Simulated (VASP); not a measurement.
Input of a VASP 6.6.1 run:

The input INCAR:

```
PREC = Accurate
ENCUT = 520
EDIFF = 1E-6
ISMEAR = 0
SIGMA = 0.05
LREAL = F
LASPH = T
NELM = 200
ALGO = Normal
ISIF = 2
LWAVE = F
LCHARG = F
ISPIN = 2
MAGMOM = 0 0 0 1
LORBIT = 11
LMAXMIX = 4
LDIPOL = T
IDIPOL = 3
DIPOL = 0.5 0.5 0.304
GGA = PE
IVDW = 12
NBANDS = 24
GGA_COMPAT = F
NELMDL = -8
```

Contents of KPOINTS:

```
regular mesh
0
Gamma
  9 9 1
```

The input POSCAR:

```
HfHO2
1.0
    3.2429183338      0.0000000000      0.0000000000
   -1.6214591669      2.8084496594      0.0000000000
    0.0000000000      0.0000000000     18.9470812416
Hf O H
1 2 1
Direct
    0.0000000000      0.0000000000      0.2624964002
    0.3333333333      0.6666666667      0.3138784896
    0.6666666667      0.3333333333      0.2111143109
    1.1111111111     -0.1111111111      0.4273524317
```

Potentials or basis: VASP PAW PBE potentials, release 64 (Hf_pv, O, H).

The run is started by

```console
$ cat potpaw_PBE.64/Hf_pv/POTCAR potpaw_PBE.64/O/POTCAR potpaw_PBE.64/H/POTCAR > POTCAR
$ mpirun -np 1 vasp_std > vasp.out
```

Task: What does it give for the dispersion energy per atom?

Result: -0.098 eV.

Task: Estimate the site moments.

Result: Hf +0.00; O +0.03, +0.00; H +0.38 μB.

Forces in eV/Å, atoms in the order of the input:
```
Hf  -0.005  0.003  0.064
O    0.050 -0.029 -0.332
O    0.004 -0.003  0.208
H   -0.050  0.029  0.060
```

Cost: the PBE+D3(BJ) single point behind this (4 atoms in its input) took 7.1 min on one MPI rank of virtual AMD Turin. The host was shared with other jobs, which can slow a run.
